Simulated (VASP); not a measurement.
HgS, 6 atoms in the cell. The structure is trigonal, space group P3_221 (No. 154). The conventional cell has a = 4.145 Å, b = 4.145 Å, c = 9.496 Å, α = 90.00°, β = 90.00°, γ = 120.00°. Hg (site symmetry 2) has 4 S at 2.37 to 3.09 Å within 3.1 Å. S (site symmetry 2) has 4 Hg at 2.37 to 3.09 Å within 3.1 Å. 

| Quantity | Value |
| --- | --- |
| Program | VASP 6.6.1 |
| Task | band structure |
| Functional | SCAN |
| Potentials or basis | VASP PAW PBE potentials, release 64 (Hg, S) |
| Cutoff | 300 eV |
| k mesh | 5 × 5 × 2 |
| Occupations | gaussian, width 0.03 eV |
| Spin | no spin polarisation |
| Tolerance level | tight |
| Purpose | bands |
| Route | KPOINTS_OPT |
| Further INCAR settings | ALGO = Normal; EDIFF = 1e-06; NBANDS = 43 |

Potentials or basis: VASP PAW PBE potentials, release 64 (Hg, S).

The run is started by

```bash
$ cat potpaw_PBE.64/Hg/POTCAR potpaw_PBE.64/S/POTCAR > POTCAR
$ mpirun -np 2 vasp_std > vasp.out
```

Hardware: 2 MPI ranks on Intel(R) Xeon(R) Platinum 8259CL CPU @ 2.50GHz (Skylake/Cascade Lake), on a shared host.

Estimate the wall time of this run.

Wall time 3.8 min on 2 MPI ranks on Intel(R) Xeon(R) Platinum 8259CL CPU @ 2.50GHz (Skylake/Cascade Lake), on a shared host, peak memory 0.18 GiB a rank. Counts: k points 10.
